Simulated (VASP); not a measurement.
Wanted: the native input for a VASP 6.6.1 run.

| Quantity | Value |
| --- | --- |
| Task | single point |
| Functional | PBE |
| Potentials or basis | VASP PAW PBE potentials, release 64 (Sn_d, Te) |
| Cutoff | 500 eV |
| k mesh | 9 × 9 × 9 |
| Occupations | gaussian, width 0.05 eV |
| Spin | no spin polarisation |
| Dipole correction | no |
| Further INCAR settings | ALGO = Normal; EDIFF = 1e-06; NBANDS = 17 |

The structure of SnTe lies in POSCAR:

```
SnTe
1.0
    0.0000000000      3.1565012282      3.1565012282
    3.1565012282      0.0000000000      3.1565012282
    3.1565012282      3.1565012282      0.0000000000
Sn Te
1 1
Direct
    0.5000000000      0.5000000000      0.5000000000
    0.0000000000      0.0000000000      0.0000000000
```

The input as run:

INCAR

```
PREC     = Accurate       # precision mode
ENCUT    = 500            # plane-wave cutoff, eV
EDIFF    = 1E-6           # SCF threshold, eV
ISMEAR   = 0              # smearing method
SIGMA    = 0.05           # smearing width, eV
LREAL    = False          # projectors in reciprocal space
LASPH    = True           # aspherical terms in the spheres
NELM     = 120            # most SCF steps
ALGO     = Normal         # electronic algorithm
ISIF     = 2              # what is computed and relaxed
LWAVE    = False          # write WAVECAR
LCHARG   = True           # write CHGCAR
GGA      = PE             # functional
LELF     = True           # ELF
LVHAR    = True         
NBANDS   = 17             # bands
GGA_COMPAT= False
```

KPOINTS

```
Automatic mesh
0
Gamma
  9 9 9
```

Potentials or basis: VASP PAW PBE potentials, release 64 (Sn_d, Te).

Command:

```bash
$ cat potpaw_PBE.64/Sn_d/POTCAR potpaw_PBE.64/Te/POTCAR > POTCAR
$ mpirun -np 1 vasp_std > vasp.out
```

It gave:

```json
{
  "Pressure": "2.0 GPa"
}
```

It took 37 s on 1 thread of Intel(R) Xeon(R) Processor (Emerald Rapids) (shared host), peak memory 0.22 GiB.
